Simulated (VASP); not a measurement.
Input of a VASP 6.6.1 run:

INCAR

```
PREC = Accurate
ENCUT = 520
EDIFF = 1E-7
ISMEAR = 0
SIGMA = 0.1
LREAL = F
LASPH = T
NELM = 150
ALGO = Fast
ISIF = 2
LWAVE = F
LCHARG = T
ISPIN = 2
MAGMOM = 2.73 0 0 0
LORBIT = 11
LMAXMIX = 4
GGA = PS
LELF = T
LVHAR = T
NBANDS = 36
```

File KPOINTS:

```
Automatic mesh
0
Gamma
  12 12 12
```

File POSCAR:

```
MnZn3
1.0
    3.7255236968      0.0000000000      0.0000000000
    0.0000000000      3.7255236968      0.0000000000
    0.0000000000      0.0000000000      3.7255236968
Mn Zn
1 3
Direct
    0.0000000000      0.0000000000      0.0000000000
    0.0000000000      0.5000000000      0.5000000000
    0.5000000000      0.0000000000      0.5000000000
    0.5000000000      0.5000000000      0.0000000000
```

Potentials or basis: VASP PAW PBE potentials, release 64 (Mn_pv, Zn).

Command:

```sh
$ cat potpaw_PBE.64/Mn_pv/POTCAR potpaw_PBE.64/Zn/POTCAR > POTCAR
$ mpirun -np 1 vasp_std > vasp.out
```

(1) Estimate the pressure.

(2) What does it give for the net moment?

(3) What does it give for the site moments?

## Answers

(1) 0.6 GPa.

(2) 2.26 μB per cell.

(3) Mn +2.52; Zn -0.07 μB.

Caveat: the PAW data sets were made with another functional, which shifts forces and pressure a little.

Run time: the PBEsol single point behind this (4 atoms in its input) took 5.2 min (wall time) on one MPI rank of Intel Xeon 8481C. The host was shared, so the time is rough.
